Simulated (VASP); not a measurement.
# InSe (P1) in VASP: single point with PBE

Aim: the single point of InSe with PBE.

Program: VASP 6.6.1. These are calculated values, not measurements. Logs are shortened: lines on timing, memory, paths and dates and some standing lists are left out, and cuts for length are marked.

## 1. The cell of the first run

The typed cell holds 4 atoms: a = 4.257 Å, b = 6.166 Å, c = 4.497 Å, α = 90.02°, β = 89.28°, γ = 69.59°.

## 2. Single point, PBE

The input, POSCAR:

```
InSe
1.0
    4.2566130000     -0.0083390000     -0.0269890000
    2.1395070000     -5.7828980000      0.0010540000
    0.0278980000      0.0111960000     -4.4970020000
In Se
2 2
Direct
    0.3876660000      0.1534170000      0.7072670000
    0.5820080000      0.8208330000      0.3107870000
    0.0611900000      0.7011430000      0.7519860000
    0.9358050000      0.2841490000      0.1942040000
```

The input, INCAR.step1:

```
ALGO     = Normal         # electronic algorithm
EDIFF    = 1E-6           # SCF threshold, eV
ENCUT    = 400            # plane-wave cutoff, eV
GGA      = PE             # functional
GGA_COMPAT= F            
ISIF     = 2              # what is computed and relaxed
ISMEAR   = -1             # smearing method
LASPH    = T              # aspherical terms in the spheres
LCHARG   = T              # write CHGCAR
LORBIT   = 11             # projections on sites
LREAL    = F              # projectors in reciprocal space
LWAVE    = F              # write WAVECAR
NBANDS   = 27             # bands
NEDOS    = 2001           # points of the DOS
NELM     = 120            # most SCF steps
PREC     = Accurate       # precision mode
SIGMA    = 0.1            # smearing width, eV
```

The input, KPOINTS.step1:

```
Automatic mesh
0
Gamma
  5 3 4
  0 0.5 0
```

The input, INCAR.step2:

```
ALGO     = Normal         # electronic algorithm
EDIFF    = 1E-6           # SCF threshold, eV
ENCUT    = 400            # plane-wave cutoff, eV
GGA      = PE             # functional
GGA_COMPAT= F            
ICHARG   = 11             # starting density
ISIF     = 2              # what is computed and relaxed
ISMEAR   = -5             # smearing method
LASPH    = T              # aspherical terms in the spheres
LCHARG   = F              # write CHGCAR
LORBIT   = 11             # projections on sites
LREAL    = F              # projectors in reciprocal space
LWAVE    = F              # write WAVECAR
NBANDS   = 27             # bands
NEDOS    = 1001           # points of the DOS
NELM     = 120            # most SCF steps
PREC     = Accurate       # precision mode
SIGMA    = 0.1            # smearing width, eV
```

The input, KPOINTS.step2:

```
k-points
0
Gamma
  8 5 6
```

Potentials or basis: VASP PAW PBE potentials, release 64 (In_d, Se).

Run with:

```bash
> cat potpaw_PBE.64/In_d/POTCAR potpaw_PBE.64/Se/POTCAR > POTCAR
> cp INCAR.step1 INCAR
> cp KPOINTS.step1 KPOINTS
> mpirun -np 1 vasp_std > vasp.out
> cp INCAR.step2 INCAR
> cp KPOINTS.step2 KPOINTS
> mpirun -np 1 vasp_std > vasp.out
```

OUTCAR:

```text
EDIFF = 1E-6
   ENCUT = 400
   GGA = PE
   ICHARG = 11
   ISIF = 2
   ISMEAR = -5
   LASPH = T
   LORBIT = 11
   LREAL = F
   NELM = 120
   PREC = Accurate

 ion  position               nearest neighbor table
   1  0.388  0.153  0.707-   2 2.62   4 2.82   4 2.95   3 3.18   3 3.24   2 3.34
   2  0.582  0.821  0.311-   1 2.62   3 2.77   3 3.14   4 3.16   3 3.23   4 3.25   1 3.34
   3  0.061  0.701  0.752-   2 2.77   2 3.14   1 3.18   2 3.23   1 3.24
   4  0.936  0.284  0.194-   1 2.82   1 2.95   2 3.16   2 3.25

  LATTYP: Found a triclinic cell.
 ALAT       =     4.2567067290
 B/A-ratio  =     1.4448926340
 C/A-ratio  =     1.0564745841
 COS(alpha) =     0.0090321842
 COS(beta)  =     0.0125387421
 COS(gamma) =     0.3423998185

  Lattice vectors:

 A1 = (  -4.2566130000,   0.0083390000,   0.0269890000)
 A2 = (  -2.1171060000,  -5.7745590000,   0.0280430000)
 A3 = (  -0.0278980000,  -0.0111960000,   4.4970020000)

Analysis of symmetry for initial positions (statically):
=====================================================================
 Subroutine PRICEL returns:
 Original cell was already a primitive cell.

 Routine SETGRP: Setting up the symmetry group for a
 triclinic supercell.

 Subroutine GETGRP returns: Found  1 space group operations
 (whereof  1 operations were pure point group operations)
 out of a pool of  2 trial point group operations.

The static configuration has the point symmetry C_1 .

Analysis of symmetry for dynamics (positions and initial velocities):
=====================================================================
 Subroutine PRICEL returns:
 Original cell was already a primitive cell.

 Routine SETGRP: Setting up the symmetry group for a
 triclinic supercell.

 Subroutine GETGRP returns: Found  1 space group operations
 (whereof  1 operations were pure point group operations)
 out of a pool of  2 trial point group operations.

The dynamic configuration has the point symmetry C_1 .

 Subroutine INISYM returns: Found  1 space group operations
 (whereof  1 operations are pure point group operations),
 and found     1 'primitive' translations

----------------------------------------------------------------------------------------

                                     Primitive cell

  volume of cell :     110.6109

  direct lattice vectors                    reciprocal lattice vectors
     4.256613000 -0.008339000 -0.026989000     0.235109598  0.086984138  0.001675108
     2.139507000 -5.782898000  0.001054000    -0.000341762 -0.173050201 -0.000432956
     0.027898000  0.011196000 -4.497002000    -0.001411103 -0.000562599 -0.222380525

  length of vectors
     4.256706729  6.165987398  4.497102471     0.250690186  0.173051080  0.222385714

  position of ions in fractional coordinates (direct lattice)
     0.387666000  0.153417000  0.707267000
     0.582008000  0.820833000  0.310787000
     0.061190000  0.701143000  0.751986000
     0.935805000  0.284149000  0.194204000

  ion indices of the primitive-cell ions
   primitive index   ion index
                 1           1
                 2           2
                 3           3
                 4           4

----------------------------------------------------------------------------------------

 KPOINTS: k-points

Automatic generation of k-mesh.
 Grid dimensions read from file:
 generate k-points for:    8    5    6

 Generating k-lattice:

  Cartesian coordinates                     Fractional coordinates (reciprocal lattice)
     0.029388700  0.010873017  0.000209388     0.125000000 -0.000000000 -0.000000000
    -0.000068352 -0.034610040 -0.000086591     0.000000000  0.200000000 -0.000000000
    -0.000235184 -0.000093767 -0.037063421    -0.000000000  0.000000000  0.166666667

  Length of vectors
     0.031336273  0.034610216  0.037064286

  Shift w.r.t. Gamma in fractional coordinates (k-lattice)
     0.000000000  0.000000000  0.000000000

 TETIRR: Found    720 inequivalent tetrahedra from     1440

 Subroutine IBZKPT returns following result:
 ===========================================

 Found    122 irreducible k-points:

 Following reciprocal coordinates:
            Coordinates               Weight
  0.000000  0.000000  0.000000      1.000000
  0.125000 -0.000000 -0.000000      2.000000
  0.250000 -0.000000 -0.000000      2.000000
  0.375000 -0.000000 -0.000000      2.000000
  0.500000 -0.000000 -0.000000      1.000000
 -0.000000  0.200000  0.000000      2.000000
[... 16 lines left out ...]
  0.125000 -0.000000  0.166667      2.000000
  0.250000 -0.000000  0.166667      2.000000
 [... further k-points ...]
   k-points           NKPTS =    122   k-points in BZ     NKDIM =    122   number of bands    NBANDS=     27
   number of dos      NEDOS =   1001   number of ions     NIONS =      4
   total plane-waves  NPLWV =  33600
   dimension x,y,z NGX =    28 NGY =   40 NGZ =   30
   dimension x,y,z NGXF=    56 NGYF=   80 NGZF=   60
   ions per type =               2   2
   NGX,Y,Z   is equivalent  to a cutoff of  10.94, 10.78, 11.09 a.u.
   NGXF,Y,Z  is equivalent  to a cutoff of  21.87, 21.57, 22.18 a.u.
 SYSTEM =  unknown system
   PREC   = accura    normal or accurate (medium, high low for compatibility)
   ISTART =      0    job   : 0-new  1-cont  2-samecut
   ICHARG =     11    charge: 1-file 2-atom 10-const
   ISPIN  =      1    spin polarized calculation?
   LNONCOLLINEAR =      F non collinear calculations
   LSORBIT =      F    spin-orbit coupling
   LASPH  =      T    aspherical Exc in radial PAW
   ENCUT  =  400.0 eV  29.40 Ry    5.42 a.u.   6.94 10.06  7.33*2*pi/ulx,y,z
   NELM   =    120;   NELMIN=  2; NELMDL=  0     # of ELM steps
   EDIFF  = 0.1E-05   stopping-criterion for ELM
   LREAL  =      F    real-space projection
   EDIFFG = 0.1E-04   stopping-criterion for IOM
   NSW    =      0    number of steps for IOM
   IBRION =     -1    ionic relax: 0-MD 1-quasi-New 2-CG
   NFREE  =      0    steps in history (QN), initial steepest desc. (CG)
   ISIF   =      2    stress and relaxation
   ISYM   =      2    0-nonsym 1-usesym 2-fastsym
   POTIM  = 0.5000    time-step for ionic-motion
   TEBEG  =    0.0;   TEEND  =   0.0 temperature during run
   PSTRESS=    0.0 pullay stress
   NELECT =      38.0000    total number of electrons
   NUPDOWN=      -1.0000    fix difference up-down
   EMIN   =  10.00;   EMAX   =-10.00  energy-range for DOS
   EFERMI =   0.00;   METHOD = LEGACY
   ISMEAR =    -5;   SIGMA  =   0.10  broadening in eV -4-tet -1-fermi 0-gaus
   EFERMI_NEDOS =   21; number of points for ismear=-14 and -15
   IALGO  =     38    algorithm
   IMIX   =      4    mixing-type and parameters
     AMIX     =   0.40;   BMIX     =  1.00
     AMIX_MAG =   1.60;   BMIX_MAG =  1.00
  volume/ion in A,a.u.               =      27.65       186.61
  Fermi-wavevector in a.u.,A,eV,Ry     =   1.146577  2.166717 17.886757  1.314640
  Thomas-Fermi vector in A             =   2.283261
   LORBIT       =     11    0 simple, 1 ext, 2 COOP (PROOUT), +10 PAW based schemes
   GGA     = PE    functional components
   LHFCALC =     F    Hartree Fock is set to
   AEXX    =    0.0000 exact exchange contribution
   IVDW    =     0    specifies the selected vdW correction
   LEPSILON=     F    determine dielectric tensor
   LRPA    =     F    only Hartree local field effects (RPA)
 non-spin polarized calculation
 Fermi weights with tetrahedron method with Bloechl corrections
  energy-cutoff  :      400.00
  volume of cell :      110.61
 maximum number of plane-waves:      2030

 number of electron      37.9999991 magnetization

 Free energy of the ion-electron system (eV)
  ---------------------------------------------------
  ext. energy  EPLUGINS =         0.00000000
  ---------------------------------------------------
  free energy    TOTEN  =       -12.05663931 eV

  energy without entropy =      -12.05663931  energy(sigma->0) =      -12.05663931

 E-fermi :   4.3519     XC(G=0):  -9.4025

 val. band max:        4.4099647222   @ k =   0.2500  -0.4000   0.1667
 cond. band min:       4.2708028297   @ k =   0.5000  -0.4000   0.1667
 fundamental gap:     -0.1391618925
 Fermi energy:         4.3518507762

 k-point     1 :       0.0000    0.0000    0.0000
  band No.  band energies     occupation
      1     -10.6699      2.00000
      2     -10.4343      2.00000
      3     -10.3035      2.00000
      4     -10.1740      2.00000
      5     -10.0875      2.00000
      6     -10.0650      2.00000
[... 19 lines left out ...]
     26      11.5885      0.00000
     27      12.0036      0.00000

 k-point     2 :       0.1250   -0.0000   -0.0000
  band No.  band energies     occupation
      1     -10.6686      2.00000
      2     -10.4266      2.00000
      3     -10.3072      2.00000
      4     -10.1702      2.00000
      5     -10.0923      2.00000
      6     -10.0681      2.00000
[... 19 lines left out ...]
     26      11.5668      0.00000
     27      11.8524      0.00000

 k-point     3 :       0.2500   -0.0000   -0.0000
  band No.  band energies     occupation
      1     -10.6654      2.00000
      2     -10.4067      2.00000
      3     -10.3162      2.00000
      4     -10.1616      2.00000
      5     -10.1041      2.00000
      6     -10.0753      2.00000
[... 19 lines left out ...]
     26      11.1603      0.00000
     27      11.7619      0.00000

 k-point     4 :       0.3750   -0.0000   -0.0000
  band No.  band energies     occupation
      1     -10.6622      2.00000
      2     -10.3843      2.00000
      3     -10.3259      2.00000
      4     -10.1548      2.00000
      5     -10.1157      2.00000
      6     -10.0823      2.00000
[... 19 lines left out ...]
     26      11.1559      0.00000
     27      12.3543      0.00000
[... 516 lines left out ...]
      4     -10.1617      2.00000
      5     -10.1151      2.00000
      6     -10.0419      2.00000
[... 19 lines left out ...]
     26      10.8501      0.00000
     27      11.8483      0.00000

 k-point    23 :       0.1250   -0.0000    0.1667
  band No.  band energies     occupation
      1     -10.6661      2.00000
      2     -10.4063      2.00000
      3     -10.3172      2.00000
      4     -10.1568      2.00000
      5     -10.1182      2.00000
      6     -10.0456      2.00000
[... 19 lines left out ...]
     26      10.7570      0.00000
     27      12.4683      0.00000

 k-point    24 :       0.2500   -0.0000    0.1667
  band No.  band energies     occupation
      1     -10.6651      2.00000
      2     -10.3930      2.00000
      3     -10.3270      2.00000
      4     -10.1495      2.00000
      5     -10.1298      2.00000
      6     -10.0552      2.00000
[... 19 lines left out ...]
     26      11.0863      0.00000
     27      11.9013      0.00000

 [... further k-points ...]
[... 5 lines left out ...]
  --------------------------------------------------------------------------------------
  -------------------------------------------------------------------------------------
  Total       -2.8466154      1.6691103      0.7255617     -0.1487357      1.3321468     -1.2388016
  in kB      -41.2326565     24.1767302     10.5096160     -2.1544072     19.2958817    -17.9437942
  external PRESSURE =      -2.1821034 kB  Pullay stress =       0.0000000 kB

 VOLUME and BASIS-vectors are now :
 -----------------------------------------------------------------------------
  energy-cutoff  :      400.00
  volume of cell :      110.61
      direct lattice vectors                 reciprocal lattice vectors
     4.256613000 -0.008339000 -0.026989000     0.235109598  0.086984138  0.001675108
     2.139507000 -5.782898000  0.001054000    -0.000341762 -0.173050201 -0.000432956
     0.027898000  0.011196000 -4.497002000    -0.001411103 -0.000562599 -0.222380525

 POSITION                                       TOTAL-FORCE (eV/Angst)
 -----------------------------------------------------------------------------------
      1.99811     -0.88251     -3.19088        -0.173837     -2.230320     -1.333257
      4.24223     -4.74817     -1.41245         0.046150      2.180016      1.408451
      1.78154     -4.04673     -3.38259         0.452161      0.098868     -0.180882
      4.59672     -1.64883     -0.89829        -0.324474     -0.048564      0.105687
 -----------------------------------------------------------------------------------
    total drift:                                0.000078     -0.005447     -0.003459

  FREE ENERGIE OF THE ION-ELECTRON SYSTEM (eV)
  ---------------------------------------------------
  free  energy   TOTEN  =       -12.0566393150 eV

  energy  without entropy=      -12.0566393150  energy(sigma->0) =      -12.05663931

 total charge

# of ion       s       p       d       tot
------------------------------------------
    1        0.966   0.448   9.877  11.290
    2        0.951   0.455   9.877  11.283
    3        1.490   2.220   0.018   3.728
    4        1.489   2.225   0.018   3.732
--------------------------------------------------
tot          4.895   5.349  19.790  30.034
```

Run time: 2.9 min. Hardware: 1 thread of Intel Xeon 8481C, shared host; peak memory 0.32 GiB.

What came out:

* Valence electrons inside the program's atomic spheres: In 11.29, 11.28; Se 3.73

Caveat: the k points lie up to 0.36 Å⁻¹ apart; spin-orbit coupling is left out, which moves the levels of the heavy elements.
